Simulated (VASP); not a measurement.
# Ta6O in VASP: further runs

Runs on Ta6O. Level: PBE+D3(BJ). Tasks: single point.

All numbers are computed with VASP 6.6.1; they aren't measurements. Logs are shortened: lines on timing, memory, paths and dates and some standing lists are left out, and cuts for length are marked.

## Step 1: The cell of the first run

The cell holds a slab with vacuum, 7 atoms: a = 4.646 Å, b = 4.646 Å, c = 21.486 Å, α = 90.00°, β = 90.00°, γ = 120.00°.

## Step 2: Single point, PBE+D3(BJ)

The input, INCAR:

```
  PREC = Accurate
  ENCUT = 520
  EDIFF = 1E-6
  ISMEAR = 0
  SIGMA = 0.1
  LREAL = False
  LASPH = True
  NELM = 120
  ALGO = Normal
  ISIF = 2
  LWAVE = False
  LCHARG = True
  LDIPOL = True
  IDIPOL = 3
  DIPOL = 0.5 0.5 0.328
  GGA = PE
  IVDW = 12
  LELF = True
  LVHAR = True
  LVACPOTAV = True
  NBANDS = 45
  GGA_COMPAT = False
  NELMDL = -8
```

The input, KPOINTS:

```
regular mesh
0
Gamma
  6 6 1
```

The input, POSCAR:

```
Ta6O
1.0
    4.6456887172      0.0000000000      0.0000000000
   -2.3228443586      4.0232844472      0.0000000000
    0.0000000000      0.0000000000     21.4864870149
Ta O
6 1
Direct
    0.6666666667      0.3333333333      0.1861635174
    0.3333333333      0.6666666667      0.2302981048
    0.0000000000      0.0000000000      0.2744326921
    0.6666666667      0.3333333333      0.3174996272
    0.3333333333      0.6666666667      0.3562984635
    0.0000000000      0.0000000000      0.3949685683
    0.8888888889      0.2222222222      0.5345912064
```

Potentials or basis: VASP PAW PBE potentials, release 64 (Ta_pv, O).

Run with:

```sh
$ cat potpaw_PBE.64/Ta_pv/POTCAR potpaw_PBE.64/O/POTCAR > POTCAR
$ mpirun -np 1 vasp_std > vasp.out
```

OUTCAR:

```text
PREC = Accurate
   ENCUT = 520
   EDIFF = 1E-6
   ISMEAR = 0
   LREAL = False
   LASPH = True
   NELM = 120
   ISIF = 2
   GGA = PE
   IVDW = 12
   NELMDL = -8
 IVDW          = 12

 ion  position               nearest neighbor table
   1  0.667  0.333  0.186-   4 2.82   2 2.84   2 2.84   2 2.84   3 3.28   3 3.28   3 3.28
   2  0.333  0.667  0.230-   5 2.71   3 2.84   3 2.84   3 2.84   1 2.84   1 2.84   1 2.84   4 3.27
                             4 3.27   4 3.27
   3  0.000  0.000  0.274-   6 2.59   4 2.84   4 2.84   4 2.84   2 2.84   2 2.84   2 2.84   5 3.21
                             5 3.21   5 3.21   1 3.28   1 3.28   1 3.28
   4  0.667  0.333  0.317-   5 2.81   5 2.81   5 2.81   1 2.82   3 2.84   3 2.84   3 2.84   6 3.16
                             6 3.16   6 3.16   2 3.27   2 3.27   2 3.27
   5  0.333  0.667  0.356-   2 2.71   6 2.81   6 2.81   6 2.81   4 2.81   4 2.81   4 2.81   3 3.21
                             3 3.21   3 3.21
   6  0.000  0.000  0.395-   3 2.59   5 2.81   5 2.81   5 2.81   4 3.16   4 3.16   4 3.16
   7  0.889  0.222  0.535-

  LATTYP: Found a hexagonal cell.
 ALAT       =     4.6456887172
 C/A-ratio  =     4.6250380348

  Lattice vectors:

 A1 = (   4.6456887172,   0.0000000000,   0.0000000000)
 A2 = (  -2.3228443586,   4.0232844472,   0.0000000000)
 A3 = (   0.0000000000,   0.0000000000,  21.4864870149)

Analysis of symmetry for initial positions (statically):
=====================================================================
 Subroutine PRICEL returns:
 Original cell was already a primitive cell.

 Routine SETGRP: Setting up the symmetry group for a
 hexagonal supercell.

 Subroutine GETGRP returns: Found  1 space group operations
 (whereof  1 operations were pure point group operations)
 out of a pool of 24 trial point group operations.

The static configuration has the point symmetry C_1 .

Analysis of symmetry for dynamics (positions and initial velocities):
=====================================================================
 Subroutine PRICEL returns:
 Original cell was already a primitive cell.

 Routine SETGRP: Setting up the symmetry group for a
 hexagonal supercell.

 Subroutine GETGRP returns: Found  1 space group operations
 (whereof  1 operations were pure point group operations)
 out of a pool of 24 trial point group operations.

The dynamic configuration has the point symmetry C_1 .

 Subroutine INISYM returns: Found  1 space group operations
 (whereof  1 operations are pure point group operations),
 and found     1 'primitive' translations

----------------------------------------------------------------------------------------

                                     Primitive cell

  volume of cell :     401.6024

  direct lattice vectors                    reciprocal lattice vectors
     4.645688717  0.000000000  0.000000000     0.215253337  0.124276572  0.000000000
    -2.322844359  4.023284447  0.000000000     0.000000000  0.248553144  0.000000000
     0.000000000  0.000000000 21.486487015     0.000000000  0.000000000  0.046540879

  length of vectors
     4.645688717  4.645688717 21.486487015     0.248553144  0.248553144  0.046540879

  position of ions in fractional coordinates (direct lattice)
     0.666666667  0.333333333  0.186163517
     0.333333333  0.666666667  0.230298105
     0.000000000  0.000000000  0.274432692
     0.666666667  0.333333333  0.317499627
     0.333333333  0.666666667  0.356298464
     0.000000000  0.000000000  0.394968568
     0.888888889  0.222222222  0.534591206

  ion indices of the primitive-cell ions
   primitive index   ion index
                 1           1
                 2           2
                 3           3
                 4           4
                 5           5
                 6           6
                 7           7

----------------------------------------------------------------------------------------

 KPOINTS: regular mesh

Automatic generation of k-mesh.
 Grid dimensions read from file:
 generate k-points for:    6    6    1

 Generating k-lattice:

  Cartesian coordinates                     Fractional coordinates (reciprocal lattice)
     0.035875556  0.020712762  0.000000000     0.166666667  0.000000000  0.000000000
     0.000000000  0.041425524  0.000000000     0.000000000  0.166666667  0.000000000
     0.000000000  0.000000000  0.046540879     0.000000000  0.000000000  1.000000000

  Length of vectors
     0.041425524  0.041425524  0.046540879

  Shift w.r.t. Gamma in fractional coordinates (k-lattice)
     0.000000000  0.000000000  0.000000000

 Subroutine IBZKPT returns following result:
 ===========================================

 Found     20 irreducible k-points:

 Following reciprocal coordinates:
            Coordinates               Weight
  0.000000  0.000000  0.000000      1.000000
  0.166667 -0.000000  0.000000      2.000000
  0.000000  0.166667  0.000000      2.000000
 -0.166667  0.166667  0.000000      2.000000
  0.333333 -0.000000  0.000000      2.000000
  0.000000  0.333333  0.000000      2.000000
[... 12 lines left out ...]
  0.500000 -0.166667  0.000000      2.000000
  0.333333  0.333333  0.000000      2.000000
   k-points           NKPTS =     20   k-points in BZ     NKDIM =     20   number of bands    NBANDS=     45
   number of dos      NEDOS =    301   number of ions     NIONS =      7
   total plane-waves  NPLWV = 207360
   dimension x,y,z NGX =    36 NGY =   36 NGZ =  160
   dimension x,y,z NGXF=    72 NGYF=   72 NGZF=  320
   ions per type =               6   1
   NGX,Y,Z   is equivalent  to a cutoff of  12.88, 12.88, 12.38 a.u.
   NGXF,Y,Z  is equivalent  to a cutoff of  25.77, 25.77, 24.76 a.u.
 SYSTEM =  unknown system
   PREC   = accura    normal or accurate (medium, high low for compatibility)
   ISTART =      0    job   : 0-new  1-cont  2-samecut
   ICHARG =      2    charge: 1-file 2-atom 10-const
   ISPIN  =      1    spin polarized calculation?
   LNONCOLLINEAR =      F non collinear calculations
   LSORBIT =      F    spin-orbit coupling
   LASPH  =      T    aspherical Exc in radial PAW
   ENCUT  =  520.0 eV  38.22 Ry    6.18 a.u.   8.64  8.64 39.95*2*pi/ulx,y,z
   NELM   =    120;   NELMIN=  2; NELMDL= -8     # of ELM steps
   EDIFF  = 0.1E-05   stopping-criterion for ELM
   LREAL  =      F    real-space projection
   EDIFFG = 0.1E-04   stopping-criterion for IOM
   NSW    =      0    number of steps for IOM
   IBRION =     -1    ionic relax: 0-MD 1-quasi-New 2-CG
   NFREE  =      0    steps in history (QN), initial steepest desc. (CG)
   ISIF   =      2    stress and relaxation
   ISYM   =      2    0-nonsym 1-usesym 2-fastsym
   POTIM  = 0.5000    time-step for ionic-motion
   TEBEG  =    0.0;   TEEND  =   0.0 temperature during run
   PSTRESS=    0.0 pullay stress
   NELECT =      72.0000    total number of electrons
   NUPDOWN=      -1.0000    fix difference up-down
   EMIN   =  10.00;   EMAX   =-10.00  energy-range for DOS
   EFERMI =   0.00;   METHOD = LEGACY
   ISMEAR =     0;   SIGMA  =   0.10  broadening in eV -4-tet -1-fermi 0-gaus
   EFERMI_NEDOS =   21; number of points for ismear=-14 and -15
   IALGO  =     38    algorithm
   IMIX   =      4    mixing-type and parameters
     AMIX     =   0.40;   BMIX     =  1.00
     AMIX_MAG =   1.60;   BMIX_MAG =  1.00
  volume/ion in A,a.u.               =      57.37       387.16
  Fermi-wavevector in a.u.,A,eV,Ry     =   0.923110  1.744425 11.593967  0.852133
  Thomas-Fermi vector in A             =   2.048711
   LORBIT       =      0    0 simple, 1 ext, 2 COOP (PROOUT), +10 PAW based schemes
   GGA     = PE    functional components
   LHFCALC =     F    Hartree Fock is set to
   AEXX    =    0.0000 exact exchange contribution
   IVDW    =    12    specifies the selected vdW correction
   LEPSILON=     F    determine dielectric tensor
   LRPA    =     F    only Hartree local field effects (RPA)
 non-spin polarized calculation
 Gauss-broadening in eV      SIGMA  =   0.10
  energy-cutoff  :      520.00
  volume of cell :      401.60
 maximum number of plane-waves:     10859
 NGX is ok and might be reduce to    36
   NGX = 17   NGY = 17   NGZ = 79

 dipolmoment           0.000000      0.000000     -0.522437 electrons x Angstroem

 number of electron      71.9999997 magnetization

 dipolmoment           0.000000      0.000000      0.540506 electrons x Angstroem

 Free energy of the ion-electron system (eV)
  ---------------------------------------------------
  ext. energy  EPLUGINS =         0.00000000
  ---------------------------------------------------
  free energy    TOTEN  =       -66.06632069 eV

  energy without entropy =      -65.95528001  energy(sigma->0) =      -66.01080035

 E-fermi :  -2.5265     XC(G=0):  -4.8254

 val. band max:       -2.5283930971   @ k =   0.0000   0.5000   0.0000
 cond. band min:      -2.5260574807   @ k =  -0.3333   0.3333   0.0000
 fundamental gap:      0.0023356164
 Fermi energy:        -2.5264543664

 k-point     1 :       0.0000    0.0000    0.0000
  band No.  band energies     occupation
      1     -37.1810      2.00000
      2     -37.1188      2.00000
      3     -36.8876      2.00000
      4     -36.8866      2.00000
      5     -36.8247      2.00000
      6     -36.8148      2.00000
[... 37 lines left out ...]
     44       0.2879      0.00000
     45       0.3669      0.00000

 k-point     2 :       0.1667   -0.0000    0.0000
  band No.  band energies     occupation
      1     -37.1914      2.00000
      2     -37.1309      2.00000
      3     -36.9373      2.00000
      4     -36.9062      2.00000
      5     -36.8567      2.00000
      6     -36.8385      2.00000
[... 37 lines left out ...]
     44       0.1473      0.00000
     45       0.2364      0.00000

 k-point     3 :       0.0000    0.1667    0.0000
  band No.  band energies     occupation
      1     -37.1915      2.00000
      2     -37.1308      2.00000
      3     -36.9382      2.00000
      4     -36.9053      2.00000
      5     -36.8583      2.00000
      6     -36.8370      2.00000
[... 805 lines left out ...]
     44      -0.5022      0.00000
     45      -0.0517      0.00000

 k-point    20 :       0.3333    0.3333    0.0000
  band No.  band energies     occupation
      1     -37.2261      2.00000
      2     -37.2039      2.00000
      3     -36.9362      2.00000
      4     -36.9033      2.00000
      5     -36.8604      2.00000
      6     -36.8418      2.00000
[... 37 lines left out ...]
     44      -0.9336      0.00000
     45      -0.1934      0.00000

------------------------ aborting loop because EDIFF is reached ----------------------------------------

 Edisp (eV)   -2.31810

 E8    (eV) :    -1.2585

  FORCE on cell =-STRESS in cart. coord.  units (eV):
  Direction    XX          YY          ZZ          XY          YZ          ZX
  --------------------------------------------------------------------------------------
  -------------------------------------------------------------------------------------
  Total      -5.01575    -5.04407    -7.47724     0.25582    -0.68190     1.03989
  in kB     -20.01014   -20.12314   -29.83018     1.02060    -2.72040     4.14862
  external pressure =      -23.32 kB  Pullay stress =        0.00 kB

 VOLUME and BASIS-vectors are now :
 -----------------------------------------------------------------------------
  energy-cutoff  :      520.00
  volume of cell :      401.60
      direct lattice vectors                 reciprocal lattice vectors
     4.645688717  0.000000000  0.000000000     0.215253337  0.124276572  0.000000000
    -2.322844359  4.023284447  0.000000000     0.000000000  0.248553144  0.000000000
     0.000000000  0.000000000 21.486487015     0.000000000  0.000000000  0.046540879

 POSITION                                       TOTAL-FORCE (eV/Angst)
 -----------------------------------------------------------------------------------
      2.32284      1.34109      4.00000         0.015728     -0.012119      1.940855
     -0.00000      2.68219      4.94830         0.006531     -0.005862     -0.312055
      0.00000      0.00000      5.89659        -0.011922      0.012690     -1.979018
      2.32284      1.34109      6.82195         0.003895     -0.028904     -0.076351
     -0.00000      2.68219      7.65560         0.049525     -0.072775      0.118401
      0.00000      0.00000      8.48649        -0.447119      0.384484      1.980687
      3.61331      0.89406     11.48649         0.383361     -0.277515     -1.672520
 -----------------------------------------------------------------------------------
    total drift:                               -0.000011      0.000025      0.000651

  FREE ENERGIE OF THE ION-ELECTRON SYSTEM (eV)
  ---------------------------------------------------
  free  energy   TOTEN  =       -68.3844164119 eV

  energy  without entropy=      -68.2733757297  energy(sigma->0) =      -68.32889607

 vacuum level on the upper side and lower side of the slab         6.158         0.925
```

Wall time 34 min (1 thread of AMD EPYC 7R13, shared host); peak memory 0.62 GiB.

What came out:

```yaml
Free_energy: -68.3844 eV
Largest_force: 2.067 eV/Å
Band_gap_on_the_k_mesh: zero (bands 36 and 37 overlap by 0.06 eV)
Dispersion_energy_per_atom: -0.331 eV
```

Forces in eV/Å, atoms in the order of the input:
```
Ta   0.016 -0.012  1.941
Ta   0.007 -0.006 -0.312
Ta  -0.012  0.013 -1.979
Ta   0.004 -0.029 -0.076
Ta   0.050 -0.073  0.118
Ta  -0.447  0.384  1.981
O    0.383 -0.278 -1.673
```

Levels at points of the mesh, in eV from the Fermi level:
```
           k point  band 34  band 35  band 36  band 37  band 38  band 39
(0.00, 0.00, 0.00)    -0.30    -0.26     0.01     0.02     0.25     0.29
(0.50, 0.00, 0.00)    -0.24    -0.18    -0.08     0.00     0.45     0.57
(0.00, 0.50, 0.00)    -0.25    -0.18    -0.06     0.00     0.48     0.57
(0.50, 0.50, 0.00)    -0.25    -0.18    -0.03    -0.02     0.41     0.67
```

Caveat: spin-orbit coupling is left out, which moves the levels of the heavy elements.

## Step 3: Single point, PBE+D3(BJ)

The input, INCAR:

```
ALGO     = Normal         # electronic algorithm
DIPOL    = 0.5 0.5 0.328
EDIFF    = 1E-6           # SCF threshold, eV
ENCUT    = 520            # plane-wave cutoff, eV
GGA      = PE             # functional
GGA_COMPAT= False        
IDIPOL   = 3            
ISIF     = 2              # what is computed and relaxed
ISMEAR   = 0              # smearing method
IVDW     = 12             # dispersion correction
LASPH    = True           # aspherical terms in the spheres
LCHARG   = True           # write CHGCAR
LDIPOL   = True         
LELF     = True           # ELF
LREAL    = False          # projectors in reciprocal space
LVACPOTAV= True         
LVHAR    = True         
LWAVE    = False          # write WAVECAR
NBANDS   = 45             # bands
NELM     = 120            # most SCF steps
NELMDL   = -8           
PREC     = Accurate       # precision mode
SIGMA    = 0.1            # smearing width, eV
```

The input, KPOINTS:

```
k-points
0
Gamma
  6 6 1
```

POSCAR, as its differences from that of step 2:

```diff
@@ -14,2 +14,2 @@
     0.0000000000      0.0000000000      0.3949685683
-    0.8888888889      0.2222222222      0.5345912064
+    0.1111111111      0.4444444444      0.5345912064
```

Potentials or basis: VASP PAW PBE potentials, release 64 (Ta_pv, O).

Run with:

```sh
$ cat potpaw_PBE.64/Ta_pv/POTCAR potpaw_PBE.64/O/POTCAR > POTCAR
$ mpirun -np 1 vasp_std > vasp.out
```

It took 30 min on 1 thread of AMD EPYC 7R13, shared host; peak memory 0.64 GiB.

It converged, with:

| Property | Result |
| --- | --- |
| Free energy | -68.2804 eV |
| Largest force | 1.910 eV/Å |
| Band gap on the k mesh | zero (bands 36 and 37 overlap by 0.06 eV) |
| Dispersion energy per atom | -0.331 eV |

Forces in eV/Å, atoms in the order of the input:
```
Ta   0.000 -0.009  1.900
Ta   0.004 -0.008 -0.326
Ta   0.006  0.018 -1.910
Ta  -0.018 -0.058 -0.109
Ta  -0.030 -0.117  0.338
Ta  -0.089  0.368  1.594
O    0.127 -0.194 -1.486
```

Levels at points of the mesh, in eV from the Fermi level:
| k point | band 34 | band 35 | band 36 | band 37 | band 38 | band 39 |
| --- | --- | --- | --- | --- | --- | --- |
| (0.00, 0.00, 0.00) | -0.30 | -0.25 | 0.01 | 0.03 | 0.23 | 0.29 |
| (0.50, 0.00, 0.00) | -0.20 | -0.17 | -0.05 | 0.01 | 0.38 | 0.57 |
| (0.00, 0.50, 0.00) | -0.23 | -0.18 | -0.03 | 0.00 | 0.42 | 0.58 |
| (0.50, 0.50, 0.00) | -0.23 | -0.17 | -0.03 | 0.01 | 0.38 | 0.61 |

Caveat: spin-orbit coupling is left out, which moves the levels of the heavy elements.

## Step 4: Single point, PBE+D3(BJ)

The input, INCAR:

```
  ALGO = Normal
  DIPOL = 0.5 0.5 0.328
  EDIFF = 1E-6
  ENCUT = 520
  GGA = PE
  GGA_COMPAT = F
  IDIPOL = 3
  ISIF = 2
  ISMEAR = 0
  IVDW = 12
  LASPH = T
  LCHARG = F
  LDIPOL = T
  LREAL = F
  LWAVE = F
  NBANDS = 45
  NELM = 120
  NELMDL = -8
  PREC = Accurate
  SIGMA = 0.1
```

KPOINTS is that of step 3.

POSCAR, as its differences from that of step 3:

```diff
@@ -14,2 +14,2 @@
     0.0000000000      0.0000000000      0.3949685683
-    0.1111111111      0.4444444444      0.5345912064
+    0.4444444444      0.1111111111      0.5345912064
```

Run with:

```sh
$ cat potpaw_PBE.64/Ta_pv/POTCAR potpaw_PBE.64/O/POTCAR > POTCAR
$ mpirun -np 1 vasp_std > vasp.out
```

It took 32 min on 1 thread of AMD EPYC 7R13, shared host; peak memory 0.63 GiB.

It converged, with:

* Free energy: -68.1917 eV
* Largest force: 1.926 eV/Å
* Band gap on the k mesh: zero (bands 36 and 37 overlap by 0.07 eV)
* Dispersion energy per atom: -0.331 eV

Forces on the atoms (eV/Å):
```
Ta  -0.012 -0.001  1.917
Ta  -0.003 -0.002 -0.307
Ta   0.008 -0.011 -1.926
Ta  -0.022  0.024 -0.050
Ta  -0.061  0.037  0.139
Ta   0.374  0.118  1.553
O   -0.284 -0.165 -1.327
```

Levels at points of the mesh, in eV from the Fermi level:
| k point | band 33 | band 34 | band 35 | band 36 | band 37 | band 38 | band 39 | band 40 |
| --- | --- | --- | --- | --- | --- | --- | --- | --- |
| (0.00, 0.00, 0.00) | -0.33 | -0.30 | -0.21 | 0.02 | 0.02 | 0.24 | 0.29 | 0.30 |
| (0.50, 0.00, 0.00) | -0.47 | -0.22 | -0.18 | -0.03 | -0.01 | 0.40 | 0.63 | 1.05 |
| (0.00, 0.50, 0.00) | -0.42 | -0.19 | -0.15 | -0.09 | 0.00 | 0.42 | 0.54 | 1.05 |
| (0.50, 0.50, 0.00) | -0.46 | -0.21 | -0.18 | -0.05 | -0.01 | 0.44 | 0.57 | 1.08 |

Caveat: spin-orbit coupling is left out, which moves the levels of the heavy elements.

## Step 5: Overview

```csv
cell,gap on the mesh (eV),largest force (eV/Å)
"as given, atomic positions A",none,2.07
"as given, atomic positions B",none,1.91
"as given, atomic positions C",none,1.93
```

Alike in all rows: task single point; level PBE+D3(BJ); potentials or basis VASP PAW PBE potentials, release 64 (Ta_pv, O); no spin polarisation; k mesh 6 × 6 × 1; cutoff (eV) 520; smearing gaussian 0.1 eV.

Caveats: spin-orbit coupling is left out, which moves the levels of the heavy elements.

Absolute energies hang on the potentials; compare differences alone.
